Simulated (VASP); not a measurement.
# MgO (P-6m2) in VASP: a series of runs

The runs below take MgO through single point, with PBEsol-based global hybrid with 25 % exact exchange, PBEsol-based screened hybrid with 25 % exact exchange, HF, B3LYP.

All numbers are computed with VASP 6.6.1; they aren't measurements. Logs are shortened: lines on timing, memory, paths and dates and some standing lists are left out, and cuts for length are marked.

**1. The cell of the first run**

Symmetry: P-6m2, No. 187, hexagonal system. Conventional cell: a = 2.880 Å, b = 2.880 Å, c = 2.629 Å, α = 90.00°, β = 90.00°, γ = 120.00°. Within 2.9 Å of Mg (site symmetry -6m2) lie 6 O at 2.12 Å and 8 Mg at 2.63 to 2.88 Å. O (site symmetry -6m2) has 6 Mg at 2.12 Å and 8 O at 2.63 to 2.88 Å within 2.9 Å.

**2. Single point, PBEsol-based global hybrid with 25 % exact exchange**

Input file POSCAR:

```
MgO
1.0
    2.8800436140      0.0000000000      0.0000000000
   -1.4400218070      2.4941909337      0.0000000000
    0.0000000000      0.0000000000      2.6294589257
Mg O
1 1
Direct
    0.0000000000      0.0000000000      0.0000000000
    0.3333333333      0.6666666667      0.5000000000
```

Input file INCAR.step1:

```
SYSTEM = MgO
  PREC = Accurate
  ENCUT = 520
  EDIFF = 1E-5
  ISMEAR = -1
  SIGMA = 0.05
  LREAL = .False.
  LASPH = .True.
  NELM = 80
  ALGO = Normal
  ISIF = 2
  LWAVE = .True.
  GGA = PE
  NBANDS = 11
```

Input file INCAR.step2:

```
SYSTEM = MgO
  PREC = Accurate
  ENCUT = 520
  EDIFF = 1E-6
  ISMEAR = -1
  SIGMA = 0.05
  LREAL = .False.
  LASPH = .True.
  NELM = 80
  ALGO = Normal
  ISIF = 2
  LWAVE = .False.
  LCHARG = .True.
  GGA = PS
  LHFCALC = .True.
  AEXX = 0.25
  PRECFOCK = Normal
  LELF = .True.
  LVHAR = .True.
  ISTART = 1
  NBANDS = 11
```

Input file KPOINTS:

```
Automatic mesh
0
Gamma
  5 5 5
  0 0 0
```

Potentials or basis: VASP PAW PBE potentials, release 64 (Mg, O).

On the command line:

```
> cat potpaw_PBE.64/Mg/POTCAR potpaw_PBE.64/O/POTCAR > POTCAR
> cp INCAR.step1 INCAR
> mpirun -np 1 vasp_std > vasp.out
> cp INCAR.step2 INCAR
> mpirun -np 1 vasp_std > vasp.out
```

OUTCAR:

```text
SYSTEM = MgO
   PREC = Accurate
   ENCUT = 520
   EDIFF = 1E-6
   ISMEAR = -1
   LREAL = .False.
   LASPH = .True.
   NELM = 80
   ISIF = 2
   GGA = PS
   LHFCALC = .True.
   AEXX = 0.25
   PRECFOCK = Normal
   ISTART = 1

 ion  position               nearest neighbor table
   1  0.000  0.000  0.000-   2 2.12   2 2.12   2 2.12   2 2.12   2 2.12   2 2.12
   2  0.333  0.667  0.500-   1 2.12   1 2.12   1 2.12   1 2.12   1 2.12   1 2.12

  LATTYP: Found a hexagonal cell.
 ALAT       =     2.8800436140
 C/A-ratio  =     0.9129927453

  Lattice vectors:

 A1 = (   2.8800436140,   0.0000000000,   0.0000000000)
 A2 = (  -1.4400218070,   2.4941909337,   0.0000000000)
 A3 = (   0.0000000000,   0.0000000000,   2.6294589257)

Analysis of symmetry for initial positions (statically):
=====================================================================
 Subroutine PRICEL returns:
 Original cell was already a primitive cell.

 Routine SETGRP: Setting up the symmetry group for a
 hexagonal supercell.

 Subroutine GETGRP returns: Found 12 space group operations
 (whereof 12 operations were pure point group operations)
 out of a pool of 24 trial point group operations.

The static configuration has the point symmetry D_3h.

Analysis of symmetry for dynamics (positions and initial velocities):
=====================================================================
 Subroutine PRICEL returns:
 Original cell was already a primitive cell.

 Routine SETGRP: Setting up the symmetry group for a
 hexagonal supercell.

 Subroutine GETGRP returns: Found 12 space group operations
 (whereof 12 operations were pure point group operations)
 out of a pool of 24 trial point group operations.

The dynamic configuration has the point symmetry D_3h.

 Subroutine INISYM returns: Found 12 space group operations
 (whereof 12 operations are pure point group operations),
 and found     1 'primitive' translations

----------------------------------------------------------------------------------------

                                     Primitive cell

  volume of cell :      18.8884

  direct lattice vectors                    reciprocal lattice vectors
     2.880043614  0.000000000  0.000000000     0.347216964  0.200465808  0.000000000
    -1.440021807  2.494190934  0.000000000     0.000000000  0.400931615  0.000000000
     0.000000000  0.000000000  2.629458926     0.000000000  0.000000000  0.380306378

  length of vectors
     2.880043614  2.880043614  2.629458926     0.400931615  0.400931615  0.380306378

  position of ions in fractional coordinates (direct lattice)
     0.000000000  0.000000000  0.000000000
     0.333333333  0.666666667  0.500000000

  ion indices of the primitive-cell ions
   primitive index   ion index
                 1           1
                 2           2

----------------------------------------------------------------------------------------

 KPOINTS: Automatic mesh

Automatic generation of k-mesh.
 Grid dimensions read from file:
 generate k-points for:    5    5    5

 Generating k-lattice:

  Cartesian coordinates                     Fractional coordinates (reciprocal lattice)
     0.069443393  0.040093162  0.000000000     0.200000000  0.000000000  0.000000000
     0.000000000  0.080186323  0.000000000     0.000000000  0.200000000  0.000000000
     0.000000000  0.000000000  0.076061276     0.000000000  0.000000000  0.200000000

  Length of vectors
     0.080186323  0.080186323  0.076061276

  Shift w.r.t. Gamma in fractional coordinates (k-lattice)
     0.000000000  0.000000000  0.000000000

 Subroutine IBZKPT returns following result:
 ===========================================

 Found     15 irreducible k-points:

 Following reciprocal coordinates:
            Coordinates               Weight
  0.000000  0.000000  0.000000      1.000000
  0.200000 -0.000000  0.000000      6.000000
  0.400000 -0.000000  0.000000      6.000000
  0.200000  0.200000  0.000000      6.000000
  0.400000  0.200000  0.000000      6.000000
  0.000000  0.000000  0.200000      2.000000
  0.200000 -0.000000  0.200000     12.000000
  0.400000 -0.000000  0.200000     12.000000
  0.200000  0.200000  0.200000     12.000000
  0.400000  0.200000  0.200000     12.000000
  0.000000  0.000000  0.400000      2.000000
  0.200000 -0.000000  0.400000     12.000000
  0.400000 -0.000000  0.400000     12.000000
  0.200000  0.200000  0.400000     12.000000
  0.400000  0.200000  0.400000     12.000000
   k-points           NKPTS =     15   k-points in BZ     NKDIM =    125   number of bands    NBANDS=     11
   number of dos      NEDOS =    301   number of ions     NIONS =      2
   total plane-waves  NPLWV =  11520
   dimension x,y,z NGX =    24 NGY =   24 NGZ =   20
   dimension x,y,z NGXF=    48 NGYF=   48 NGZF=   40
   ions per type =               1   1
   NGX,Y,Z   is equivalent  to a cutoff of  13.85, 13.85, 12.64 a.u.
   NGXF,Y,Z  is equivalent  to a cutoff of  27.71, 27.71, 25.29 a.u.
 SYSTEM =  MgO
   PREC   = accura    normal or accurate (medium, high low for compatibility)
   ISTART =      1    job   : 0-new  1-cont  2-samecut
   ICHARG =      0    charge: 1-file 2-atom 10-const
   ISPIN  =      1    spin polarized calculation?
   LNONCOLLINEAR =      F non collinear calculations
   LSORBIT =      F    spin-orbit coupling
   LASPH  =      T    aspherical Exc in radial PAW
   ENCUT  =  520.0 eV  38.22 Ry    6.18 a.u.   5.35  5.35  4.89*2*pi/ulx,y,z
   NELM   =     80;   NELMIN=  2; NELMDL=  0     # of ELM steps
   EDIFF  = 0.1E-05   stopping-criterion for ELM
   LREAL  =      F    real-space projection
   EDIFFG = 0.1E-04   stopping-criterion for IOM
   NSW    =      0    number of steps for IOM
   IBRION =     -1    ionic relax: 0-MD 1-quasi-New 2-CG
   NFREE  =      0    steps in history (QN), initial steepest desc. (CG)
   ISIF   =      2    stress and relaxation
   ISYM   =      3    0-nonsym 1-usesym 2-fastsym
   POTIM  = 0.5000    time-step for ionic-motion
   TEBEG  =    0.0;   TEEND  =   0.0 temperature during run
   PSTRESS=    0.0 pullay stress
   NELECT =       8.0000    total number of electrons
   NUPDOWN=      -1.0000    fix difference up-down
   EMIN   =  10.00;   EMAX   =-10.00  energy-range for DOS
   EFERMI =   0.00;   METHOD = LEGACY
   ISMEAR =    -1;   SIGMA  =   0.05  broadening in eV -4-tet -1-fermi 0-gaus
   EFERMI_NEDOS =   21; number of points for ismear=-14 and -15
   IALGO  =     38    algorithm
   IMIX   =      1    mixing-type and parameters
     AMIX     =   0.40;   BMIX     =  1.00
     AMIX_MAG =   1.60;   BMIX_MAG =  1.00
  volume/ion in A,a.u.               =       9.44        63.73
  Fermi-wavevector in a.u.,A,eV,Ry     =   1.229437  2.323300 20.565430  1.511516
  Thomas-Fermi vector in A             =   2.364325
   LORBIT       =      0    0 simple, 1 ext, 2 COOP (PROOUT), +10 PAW based schemes
   GGA     = PS    functional components
   LHFCALC =     T    Hartree Fock is set to
   PRECFOCK=normal    Normal, Fast or Accurate (Low or Medium for compatibility)
   ENCUT4O =  -1.0   cutoff for four orbital integrals eV
   NKREDX  =     1    reduce k-point grid by
   NKREDY  =     1    reduce k-point grid by
   NKREDZ  =     1    reduce k-point grid by
   AEXX    =    0.2500 exact exchange contribution
   HFSCREEN=    0.0000 screening length (either q_TF or 0.3 A-1)
   HFSCREENC=   0.0000 screening length for correlation (either q_TF or 0.3 A-1)
   ENCUTFOCK=  -1.0 apply spherical cutoff to Coloumb kernel
   IVDW    =     0    specifies the selected vdW correction
   LEPSILON=     F    determine dielectric tensor
   LRPA    =     F    only Hartree local field effects (RPA)
 non-spin polarized calculation
  energy-cutoff  :      520.00
  volume of cell :       18.89
 maximum number of plane-waves:       532
 NGX is ok and might be reduce to    24

 number of electron       7.9999996 magnetization

 Free energy of the ion-electron system (eV)
  ---------------------------------------------------
  ext. energy  EPLUGINS =         0.00000000
  ---------------------------------------------------
  free energy    TOTEN  =       -14.52452992 eV

  energy without entropy =      -14.52452992  energy(sigma->0) =      -14.52452992

 E-fermi :   3.0735     XC(G=0):  -8.8128

 val. band max:        2.0210407386   @ k =   0.4000   0.2000   0.0000
 cond. band min:       7.8193430189   @ k =   0.0000   0.0000   0.0000
 fundamental gap:      5.7983022803
 Fermi energy:         3.0735431054

 k-point     1 :       0.0000    0.0000    0.0000
  band No.  band energies     occupation
      1     -17.2448      2.00000
      2       1.3796      2.00000
      3       1.3796      2.00000
      4       1.5925      2.00000
      5       7.8193      0.00000
      6      16.6228      0.00000
      7      20.7923      0.00000
      8      20.7923      0.00000
      9      25.2411      0.00000
     10      26.9011      0.00000
     11      28.5621      0.00000

 k-point     2 :       0.2000   -0.0000    0.0000
  band No.  band energies     occupation
      1     -16.8577      2.00000
      2      -0.7234      2.00000
      3       1.0725      2.00000
      4       1.7227      2.00000
      5       9.6750      0.00000
      6      16.4317      0.00000
      7      18.8795      0.00000
      8      21.9265      0.00000
      9      26.0278      0.00000
     10      26.7956      0.00000
     11      29.2365      0.00000

 k-point     3 :       0.4000   -0.0000    0.0000
  band No.  band energies     occupation
      1     -16.1405      2.00000
      2      -3.1370      2.00000
      3       0.6198      2.00000
      4       1.9470      2.00000
      5      11.2372      0.00000
      6      15.8464      0.00000
      7      18.5778      0.00000
      8      23.5229      0.00000
      9      24.5168      0.00000
     10      27.0585      0.00000
     11      31.0096      0.00000
[... 141 lines left out ...]
 k-point    14 :       0.2000    0.2000    0.4000
  band No.  band energies     occupation
      1     -15.4135      2.00000
      2      -2.3137      2.00000
      3      -0.9725      2.00000
      4       0.7020      2.00000
      5      11.5833      0.00000
      6      17.2838      0.00000
      7      18.3082      0.00000
      8      19.9471      0.00000
      9      22.1659      0.00000
     10      26.9640      0.00000
     11      29.6761      0.00000

 k-point    15 :       0.4000    0.2000    0.4000
  band No.  band energies     occupation
      1     -15.1313      2.00000
      2      -1.7538      2.00000
      3      -1.6273      2.00000
      4       0.0026      2.00000
      5      11.0248      0.00000
      6      16.5969      0.00000
      7      18.4807      0.00000
      8      20.2973      0.00000
      9      22.1547      0.00000
     10      27.3947      0.00000
     11      29.7328      0.00000

------------------------ aborting loop because EDIFF is reached ----------------------------------------

  FORCE on cell =-STRESS in cart. coord.  units (eV):
  Direction    XX          YY          ZZ          XY          YZ          ZX
  --------------------------------------------------------------------------------------
  -------------------------------------------------------------------------------------
  Total       -0.0314241     -0.0314241     -0.0326887      0.0000000      0.0000000      0.0000000
  in kB       -2.6654947     -2.6654947     -2.7727682      0.0000000      0.0000000      0.0000000
  external PRESSURE =      -2.7012526 kB  Pullay stress =       0.0000000 kB

 VOLUME and BASIS-vectors are now :
 -----------------------------------------------------------------------------
  energy-cutoff  :      520.00
  volume of cell :       18.89
      direct lattice vectors                 reciprocal lattice vectors
     2.880043614  0.000000000  0.000000000     0.347216964  0.200465808  0.000000000
    -1.440021807  2.494190934  0.000000000     0.000000000  0.400931615  0.000000000
     0.000000000  0.000000000  2.629458926     0.000000000  0.000000000  0.380306378

 POSITION                                       TOTAL-FORCE (eV/Angst)
 -----------------------------------------------------------------------------------
      0.00000      0.00000      0.00000        -0.000000      0.000000      0.000000
     -0.00000      1.66279      1.31473         0.000000      0.000000      0.000000
 -----------------------------------------------------------------------------------
    total drift:                               -0.000000      0.000000      0.000000

  FREE ENERGIE OF THE ION-ELECTRON SYSTEM (eV)
  ---------------------------------------------------
  free  energy   TOTEN  =       -14.5245299222 eV

  energy  without entropy=      -14.5245299221  energy(sigma->0) =      -14.52452992
```

Run time: 2.9 min. Hardware: 1 thread of AMD EPYC 7R13 (Zen 3), shared host; peak memory 0.11 GiB.

What came out:

```yaml
Free_energy: -14.5245 eV
Pressure: -0.3 GPa
Band_gap_on_the_k_mesh: 5.80 eV (least direct gap 6.23 eV)
```

Caveat: the k points lie up to 0.50 Å⁻¹ apart; the PAW data sets were made with another functional, which shifts forces and pressure a little. A k mesh can miss the band edges.

**3. Single point, PBEsol-based screened hybrid with 25 % exact exchange**

Input file POSCAR:

```
MgO
1.0
    2.8804835918      0.0000000000      0.0000000000
   -1.4402417959      2.4945719656      0.0000000000
    0.0000000000      0.0000000000      2.6296624167
Mg O
1 1
Direct
    0.0000000000      0.0000000000      0.0000000000
    0.3333333333      0.6666666667      0.5000000000
```

Input file INCAR.step1:

```
SYSTEM = MgO
PREC = Accurate
ENCUT = 520
EDIFF = 1E-5
ISMEAR = -1
SIGMA = 0.05
LREAL = .False.
LASPH = .True.
NELM = 60
ALGO = Normal
ISIF = 2
LWAVE = .True.
NBANDS = 11
GGA = PE
```

Input file INCAR.step2:

```
SYSTEM = MgO
PREC = Accurate
ENCUT = 520
EDIFF = 1E-7
ISMEAR = -1
SIGMA = 0.05
LREAL = .False.
LASPH = .True.
NELM = 60
ALGO = Normal
ISIF = 2
LWAVE = .False.
LCHARG = .True.
GGA = PS
LHFCALC = .True.
AEXX = 0.25
HFSCREEN = 0.207
PRECFOCK = Normal
LELF = .True.
LVHAR = .True.
NBANDS = 11
ISTART = 1
```

KPOINTS is that of step 2.

Potentials or basis: VASP PAW PBE potentials, release 64 (Mg, O).

On the command line:

```
> cat potpaw_PBE.64/Mg/POTCAR potpaw_PBE.64/O/POTCAR > POTCAR
> cp INCAR.step1 INCAR
> mpirun -np 1 vasp_std > vasp.out
> cp INCAR.step2 INCAR
> mpirun -np 1 vasp_std > vasp.out
```

Run time: 3.8 min. Hardware: 1 thread of AMD EPYC 7R13 (Zen 3), shared host; peak memory 0.21 GiB.

It converged, with:

- Free energy: -13.9435 eV
- Pressure: -0.2 GPa
- Band gap on the k mesh: 5.03 eV (least direct gap 5.46 eV)

Levels at points of the mesh, in eV from the valence-band top:
```csv
k point,band 1,band 2,band 3,band 4,band 5,band 6,band 7,band 8,band 9
"(0.00, 0.00, 0.00)",-19.25,-0.65,-0.65,-0.43,5.03,13.81,17.97,17.97,22.43
```

Caveat: the k points lie up to 0.50 Å⁻¹ apart; the PAW data sets were made with another functional, which shifts forces and pressure a little. A k mesh can miss the band edges.

(Part 1 of 2 ends here.)
